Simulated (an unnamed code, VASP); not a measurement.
In: VASP and the unnamed code over several settings

```
In
1.0
     3.29041    0.00000    0.00000
    -1.64520    2.84957    0.00000
     0.00000    0.00000    5.43469
In
2
Direct
  0.66667 0.33333 0.75000
  0.33333 0.66667 0.25000
```

Single points on this cell with VASP 6.6.1 and the unnamed code. Each row is one pair of runs. Alike in all rows: spin: off; smearing: fermi-dirac, width 0.05 eV; the unnamed code's potentials, cutoff: unnamed-code PAW, 500 eV.

| level | k mesh | VASP's potentials, cutoff | gap on the k mesh at the Fermi level (eV), VASP | gap on the k mesh at the Fermi level (eV), the unnamed code | pressure (GPa), VASP | pressure (GPa), the unnamed code |
| --- | --- | --- | --- | --- | --- | --- |
| r2SCAN | 9 × 9 × 5 | VASP PAW PBE potentials, release 64 (In_d), 520 eV | none | none | 1.5 | 1.6 |
| r2SCANh | 5 × 5 × 3 | VASP PAW PBE potentials, release 64 (In_d), 440 eV | none | none | 1.1 | 1.1 |
| r2SCAN0 | 5 × 5 × 3 | VASP PAW PBE potentials, release 64 (In_d), 440 eV | none | none | 0.7 | 0.8 |

Pressure (GPa): the two programs differ by at most 0.08.

A gap of «none» marks a metal or a gap that the smearing closes.

The k mesh is coarse in some rows, so the values compare programs but aren't converged.

The unnamed code was a development build.
